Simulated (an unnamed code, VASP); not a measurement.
One calculation of SiS2, two programs

INCAR

```
ALGO = Normal
EDIFF = 1E-6
ENCUT = 500
GGA = PE
GGA_COMPAT = False
ISIF = 2
ISMEAR = -1
IVDW = 12
LASPH = True
LCHARG = False
LREAL = False
LWAVE = False
NBANDS = 15
NELM = 120
PREC = Accurate
SIGMA = 0.15
```

Contents of KPOINTS:

```
k-points
0
Gamma
  12 12 12
```

POSCAR

```
SiS2
1.0
    0.0000000000      2.9052000000      2.9052000000
    2.9052000000      0.0000000000      2.9052000000
    2.9052000000      2.9052000000      0.0000000000
Si S
1 2
Direct
    0.0000000000      0.0000000000      0.0000000000
    0.2500000000      0.2500000000      0.2500000000
    0.7500000000      0.7500000000      0.7500000000
```

Input for the unnamed code:

```yaml
crystal:
  lattice:
    - [0.0, 2.9052, 2.9052]
    - [2.9052, 0.0, 2.9052]
    - [2.9052, 2.9052, 0.0]
  atoms:
    - { symbol: Si, position: [0.0, 0.0, 0.0] }
    - { symbol: S, position: [0.25, 0.25, 0.25] }
    - { symbol: S, position: [0.75, 0.75, 0.75] }
basis:
  ecutwfc: 420
kpoints:
  mp_grid: { grid: [12, 12, 12] }
hamiltonian:
  xc: pbe
  dispersion: d3bj
scf:
  occupations: { method: fermi_dirac, width: 0.15 }
output:
  forces: true
  stress: true
  eigenvalues: true
```

Alike in both runs: task single point; functional PBE; dispersion D3(BJ); k mesh 12 × 12 × 12; occupations fermi-dirac, width 0.15 eV; no spin polarisation.

```csv
,VASP,unnamed code
version,VASP 6.6.1,unnamed code
potentials or method,"VASP PAW PBE potentials, release 64 (Si, S), cutoff 500 eV","scalar-relativistic, plane waves, PAW"
valence electrons in the cell,16,16
```

```csv
,VASP,unnamed code,unnamed code less VASP
gap on the k mesh at the Fermi level (eV),none,none,-
pressure (GPa),1.4,1.5,+0.11
```

A gap of «none» marks a metal or a gap that the smearing closes.

Cost of the runs:

|  | unnamed code | VASP |
| --- | --- | --- |
| wall time | 3.8 s | not given |
| run on | 1 thread | 1 core |
| processor | Intel Xeon Platinum 8259CL (Skylake/Cascade Lake) | Intel Xeon 6975P-C (Granite Rapids) |
| launch command | `dft run input.yaml --threads 1 --pin off --max-ram 2560MiB --backend cpu --events-out ev --progress --plain --runs-dir out` | `mpirun -np 1 vasp_std > vasp.out` |

Each time is that of a single run on a host shared with other jobs, which can slow it. A time includes anything else that the run computed. The unnamed code was a development build. These times show the scale of the cost.
